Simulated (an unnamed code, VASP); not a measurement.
## One calculation of Ru, two programs

```
Ru
1.0
     0.00000    1.81176    1.81176
     1.98411    0.00000    1.81176
     1.98411    1.81176    0.00000
Ru
1
Direct
  0.00000 0.00000 0.00000
```

Alike in both runs: task single point; functional PBEsol; k mesh 16 × 16 × 16; occupations gaussian, width 0.1 eV; no spin polarisation.

```csv
,VASP,unnamed code
version,VASP 6.6.1,unnamed code
potentials or method,"VASP PAW PBE potentials, release 64 (Ru_pv)","scalar-relativistic, plane waves, PAW"
plane-wave cutoff (eV),520,420
valence electrons in the cell,14,16
```

The unnamed code gave:

| Item | Value |
| --- | --- |
| gap on the k mesh at the Fermi level (eV) | none |
| pressure (GPa) | 11.2 |
| traceless stress, the component that is largest in VASP (GPa) | -19.73 |

Problem. Which values does VASP return?

Solution. gap on the k mesh at the Fermi level (eV): none; pressure (GPa): 11.2; traceless stress, the component that is largest in VASP (GPa): -19.74.

VASP's potentials were made for PBE, not for PBEsol. A gap of «none» marks a metal or a gap that the smearing closes. VASP's potentials hold 14 valence electrons a cell and the unnamed code's 16, so a difference there can come from the potentials and not from the codes.

How long it took:

|  | VASP | unnamed code |
| --- | --- | --- |
| wall time | not given | 7.8 s |
| run on | 1 core | 1 thread |
| processor | Intel Xeon 6975P-C (Granite Rapids) | not recorded |
| launch command | `mpirun -np 1 vasp_std > vasp.out` | `dft run input.yaml --threads 1 --pin off --max-ram 1331MiB --backend cpu --events-out ev --progress --plain --runs-dir out` |

Each time is that of a single run on a host shared with other jobs, which can slow it. A run may also have computed things that aren't shown. The unnamed code was a development build. These times show the scale of the cost.
